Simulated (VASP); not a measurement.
# Ni (P6_3/mmc) in VASP: further runs, part 3 of 3

VASP 6.6.1.

## Step 5: Single point, RPBE (volume scaled by 0.96)

INCAR

```
ALGO = Normal
EDIFF = 1E-6
ENCUT = 520
GGA = RP
ISIF = 2
ISMEAR = -1
LASPH = T
LCHARG = F
LREAL = F
LWAVE = F
NBANDS = 17
NELM = 60
PREC = Accurate
SIGMA = 0.1
```

KPOINTS

```
k-points
0
Gamma
  16 16 9
```

POSCAR

```
Ni
1.0
    2.4727340508      0.0000000000      0.0000000000
   -1.2363670254      2.1414505048      0.0000000000
    0.0000000000      0.0000000000      4.0646867471
Ni
2
Direct
    0.3333333333      0.6666666667      0.2500000000
    0.6666666667      0.3333333333      0.7500000000
```

Potentials or basis: VASP PAW PBE potentials, release 64 (Ni).

Command:

```sh
$ cat potpaw_PBE.64/Ni/POTCAR > POTCAR
$ mpirun -np 1 vasp_std > vasp.out
```

OUTCAR:

```text
EDIFF = 1E-6
   ENCUT = 520
   GGA = RP
   ISIF = 2
   ISMEAR = -1
   LASPH = T
   LREAL = F
   NELM = 60
   PREC = Accurate

 ion  position               nearest neighbor table
   1  0.333  0.667  0.250-   2 2.48   2 2.48   2 2.48   2 2.48   2 2.48   2 2.48
   2  0.667  0.333  0.750-   1 2.48   1 2.48   1 2.48   1 2.48   1 2.48   1 2.48

  LATTYP: Found a hexagonal cell.
 ALAT       =     2.4727340508
 C/A-ratio  =     1.6438026345

  Lattice vectors:

 A1 = (   2.4727340508,   0.0000000000,   0.0000000000)
 A2 = (  -1.2363670254,   2.1414505048,   0.0000000000)
 A3 = (   0.0000000000,   0.0000000000,   4.0646867471)

Analysis of symmetry for initial positions (statically):
=====================================================================
 Subroutine PRICEL returns:
 Original cell was already a primitive cell.

 Routine SETGRP: Setting up the symmetry group for a
 hexagonal supercell.

 Subroutine GETGRP returns: Found 24 space group operations
 (whereof 12 operations were pure point group operations)
 out of a pool of 24 trial point group operations.

The static configuration has the point symmetry D_3d.
 The point group associated with its full space group is D_6h.

Analysis of symmetry for dynamics (positions and initial velocities):
=====================================================================
 Subroutine PRICEL returns:
 Original cell was already a primitive cell.

 Routine SETGRP: Setting up the symmetry group for a
 hexagonal supercell.

 Subroutine GETGRP returns: Found 24 space group operations
 (whereof 12 operations were pure point group operations)
 out of a pool of 24 trial point group operations.

The dynamic configuration has the point symmetry D_3d.
 The point group associated with its full space group is D_6h.

 Subroutine INISYM returns: Found 24 space group operations
 (whereof 12 operations are pure point group operations),
 and found     1 'primitive' translations

----------------------------------------------------------------------------------------

                                     Primitive cell

  volume of cell :      21.5235

  direct lattice vectors                    reciprocal lattice vectors
     2.472734051  0.000000000  0.000000000     0.404410656  0.233486601  0.000000000
    -1.236367025  2.141450505  0.000000000     0.000000000  0.466973202  0.000000000
     0.000000000  0.000000000  4.064686747     0.000000000  0.000000000  0.246021419

  length of vectors
     2.472734051  2.472734051  4.064686747     0.466973202  0.466973202  0.246021419

  position of ions in fractional coordinates (direct lattice)
     0.333333333  0.666666667  0.250000000
     0.666666667  0.333333333  0.750000000

  ion indices of the primitive-cell ions
   primitive index   ion index
                 1           1
                 2           2

----------------------------------------------------------------------------------------

 KPOINTS: k-points

Automatic generation of k-mesh.
 Grid dimensions read from file:
 generate k-points for:   16   16    9

 Generating k-lattice:

  Cartesian coordinates                     Fractional coordinates (reciprocal lattice)
     0.025275666  0.014592913  0.000000000     0.062500000  0.000000000  0.000000000
     0.000000000  0.029185825  0.000000000     0.000000000  0.062500000  0.000000000
     0.000000000  0.000000000  0.027335713     0.000000000  0.000000000  0.111111111

  Length of vectors
     0.029185825  0.029185825  0.027335713

  Shift w.r.t. Gamma in fractional coordinates (k-lattice)
     0.000000000  0.000000000  0.000000000

 Subroutine IBZKPT returns following result:
 ===========================================

 Found    150 irreducible k-points:

 Following reciprocal coordinates:
            Coordinates               Weight
  0.000000  0.000000  0.000000      1.000000
  0.062500  0.000000  0.000000      6.000000
  0.125000  0.000000  0.000000      6.000000
  0.187500 -0.000000  0.000000      6.000000
  0.250000  0.000000  0.000000      6.000000
  0.312500  0.000000  0.000000      6.000000
[... 16 lines left out ...]
  0.187500  0.187500  0.000000      6.000000
  0.250000  0.187500  0.000000     12.000000
 [... further k-points ...]
   k-points           NKPTS =    150   k-points in BZ     NKDIM =    150   number of bands    NBANDS=     17
   number of dos      NEDOS =    301   number of ions     NIONS =      2
   total plane-waves  NPLWV =   9720
   dimension x,y,z NGX =    18 NGY =   18 NGZ =   30
   dimension x,y,z NGXF=    36 NGYF=   36 NGZF=   60
   ions per type =               2
   NGX,Y,Z   is equivalent  to a cutoff of  12.10, 12.10, 12.27 a.u.
   NGXF,Y,Z  is equivalent  to a cutoff of  24.20, 24.20, 24.54 a.u.
 SYSTEM =  unknown system
   PREC   = accura    normal or accurate (medium, high low for compatibility)
   ISTART =      0    job   : 0-new  1-cont  2-samecut
   ICHARG =      2    charge: 1-file 2-atom 10-const
   ISPIN  =      1    spin polarized calculation?
   LNONCOLLINEAR =      F non collinear calculations
   LSORBIT =      F    spin-orbit coupling
   LASPH  =      T    aspherical Exc in radial PAW
   ENCUT  =  520.0 eV  38.22 Ry    6.18 a.u.   4.60  4.60  7.56*2*pi/ulx,y,z
   NELM   =     60;   NELMIN=  2; NELMDL= -5     # of ELM steps
   EDIFF  = 0.1E-05   stopping-criterion for ELM
   LREAL  =      F    real-space projection
   EDIFFG = 0.1E-04   stopping-criterion for IOM
   NSW    =      0    number of steps for IOM
   IBRION =     -1    ionic relax: 0-MD 1-quasi-New 2-CG
   NFREE  =      0    steps in history (QN), initial steepest desc. (CG)
   ISIF   =      2    stress and relaxation
   ISYM   =      2    0-nonsym 1-usesym 2-fastsym
   POTIM  = 0.5000    time-step for ionic-motion
   TEBEG  =    0.0;   TEEND  =   0.0 temperature during run
   PSTRESS=    0.0 pullay stress
   NELECT =      20.0000    total number of electrons
   NUPDOWN=      -1.0000    fix difference up-down
   EMIN   =  10.00;   EMAX   =-10.00  energy-range for DOS
   EFERMI =   0.00;   METHOD = LEGACY
   ISMEAR =    -1;   SIGMA  =   0.10  broadening in eV -4-tet -1-fermi 0-gaus
   EFERMI_NEDOS =   21; number of points for ismear=-14 and -15
   IALGO  =     38    algorithm
   IMIX   =      4    mixing-type and parameters
     AMIX     =   0.40;   BMIX     =  1.00
     AMIX_MAG =   1.60;   BMIX_MAG =  1.00
  volume/ion in A,a.u.               =      10.76        72.62
  Fermi-wavevector in a.u.,A,eV,Ry     =   1.597524  3.018882 34.723185  2.552082
  Thomas-Fermi vector in A             =   2.695117
   LORBIT       =      0    0 simple, 1 ext, 2 COOP (PROOUT), +10 PAW based schemes
   GGA     = RP    functional components
   LHFCALC =     F    Hartree Fock is set to
   AEXX    =    0.0000 exact exchange contribution
   IVDW    =     0    specifies the selected vdW correction
   LEPSILON=     F    determine dielectric tensor
   LRPA    =     F    only Hartree local field effects (RPA)
 non-spin polarized calculation
  energy-cutoff  :      520.00
  volume of cell :       21.52
 maximum number of plane-waves:       593
   NGX =  9   NGY =  9   NGZ = 15

 number of electron      20.0000004 magnetization

 Free energy of the ion-electron system (eV)
  ---------------------------------------------------
  ext. energy  EPLUGINS =         0.00000000
  ---------------------------------------------------
  free energy    TOTEN  =        -9.82343945 eV

  energy without entropy =       -9.63408798  energy(sigma->0) =       -9.72876371

 E-fermi :   9.5324     XC(G=0): -13.1938

 val. band max:        9.5314734660   @ k =   0.4375   0.0625   0.4444
 cond. band min:       9.5328056922   @ k =   0.4375   0.0625   0.1111
 fundamental gap:      0.0013322261
 Fermi energy:         9.5323502042

 k-point     1 :       0.0000    0.0000    0.0000
  band No.  band energies     occupation
      1       0.5816      2.00000
      2       5.0220      2.00000
      3       7.6069      2.00000
      4       7.6920      2.00000
      5       7.6920      2.00000
      6       7.9698      2.00000
[... 9 lines left out ...]
     16      34.5073      0.00000
     17      35.3194      0.00000

 k-point     2 :       0.0625    0.0000    0.0000
  band No.  band energies     occupation
      1       0.7194      2.00000
      2       5.1098      2.00000
      3       7.5044      2.00000
      4       7.7528      2.00000
      5       7.7761      2.00000
      6       7.9374      2.00000
[... 9 lines left out ...]
     16      32.9979      0.00000
     17      35.2057      0.00000
[... 421 lines left out ...]
 k-point    24 :       0.2500    0.1875    0.0000
  band No.  band energies     occupation
      1       4.7683      2.00000
      2       6.1600      2.00000
      3       6.2541      2.00000
      4       6.5526      2.00000
      5       7.4400      2.00000
      6       7.8322      2.00000
[... 9 lines left out ...]
     16      26.8661      0.00000
     17      28.1971      0.00000

 [... further k-points ...]
[... 5 lines left out ...]
  --------------------------------------------------------------------------------------
  -------------------------------------------------------------------------------------
  Total        1.1270764      1.1270764      1.1160312      0.0000000     -0.0000000      0.0000000
  in kB       83.8979616     83.8979616     83.0757698      0.0000000     -0.0000000      0.0000000
  external PRESSURE =      83.6238977 kB  Pullay stress =       0.0000000 kB

 VOLUME and BASIS-vectors are now :
 -----------------------------------------------------------------------------
  energy-cutoff  :      520.00
  volume of cell :       21.52
      direct lattice vectors                 reciprocal lattice vectors
     2.472734051  0.000000000  0.000000000     0.404410656  0.233486601  0.000000000
    -1.236367025  2.141450505  0.000000000     0.000000000  0.466973202  0.000000000
     0.000000000  0.000000000  4.064686747     0.000000000  0.000000000  0.246021419

 POSITION                                       TOTAL-FORCE (eV/Angst)
 -----------------------------------------------------------------------------------
     -0.00000      1.42763      1.01617         0.000000      0.000000      0.000000
      1.23637      0.71382      3.04852         0.000000     -0.000000      0.000000
 -----------------------------------------------------------------------------------
    total drift:                               -0.000000      0.000000     -0.000000

  FREE ENERGIE OF THE ION-ELECTRON SYSTEM (eV)
  ---------------------------------------------------
  free  energy   TOTEN  =        -9.8234394516 eV

  energy  without entropy=       -9.6340879761  energy(sigma->0) =       -9.72876371
```

stdout:

```text
POSCAR found type information on POSCAR Ni
 POSCAR found :  1 types and       2 ions
 scaLAPACK will be used
 -----------------------------------------------------------------------------
|                                                                             |
|                                                                             |
|     You enforced a specific xc type in the INCAR file but a different       |
|     I HOPE YOU KNOW WHAT YOU ARE DOING!                                     |
|                                                                             |
 -----------------------------------------------------------------------------

 LDA part: xc-table for (Slater+PW92), standard interpolation
 POSCAR, INCAR and KPOINTS ok, starting setup
 FFT: planning ... GRIDC
 FFT: planning ... GRID_SOFT
 FFT: planning ... GRID
 WAVECAR not read
 entering main loop
```

It took 19 s on 1 thread of AMD EPYC 9R45 (Zen 5), shared host; peak memory 0.13 GiB.

Results:

```yaml
Free_energy: -9.8234 eV
Pressure: 8.4 GPa
Band_gap_on_the_k_mesh: zero (band 10 reaches 9.62 eV, above the bottom of band 11 at 9.13 eV)
```

Stress tensor (GPa, compression positive):
```
8.39 0.00 0.00
0.00 8.39 0.00
0.00 0.00 8.31
```

Caveat: the PAW data sets were made with another functional, which shifts forces and pressure a little; the run has no spin polarisation. Spin polarisation is off, so any magnetic state and its effect on volume and gap are missing.

## Step 6: Overview

| cell | k mesh | gap on the mesh (eV) | pressure (GPa) |
| --- | --- | --- | --- |
| a = 2.507, b = 2.507, c = 4.120 Å, angles 90.0, 90.0, 120.0°, 2 atoms | 14 × 14 × 8 | none | 0.3 |
| a = 2.402, b = 2.402, c = 3.948 Å, angles 90.0, 90.0, 120.0°, 2 atoms | 16 × 16 × 9 | none | 31.5 |
| a = 2.438, b = 2.438, c = 4.007 Å, angles 90.0, 90.0, 120.0°, 2 atoms | 16 × 16 × 9 | none | 18.6 |
| a = 2.473, b = 2.473, c = 4.065 Å, angles 90.0, 90.0, 120.0°, 2 atoms | 16 × 16 × 9 | none | 8.4 |

Alike in all rows: task single point; level RPBE; potentials or basis VASP PAW PBE potentials, release 64 (Ni); no spin polarisation; cutoff (eV) 520; smearing fermi-dirac 0.1 eV.

Caveats: the PAW data sets were made with another functional, which shifts forces and pressure a little; the run has no spin polarisation.

Absolute energies hang on the potentials; compare differences alone.
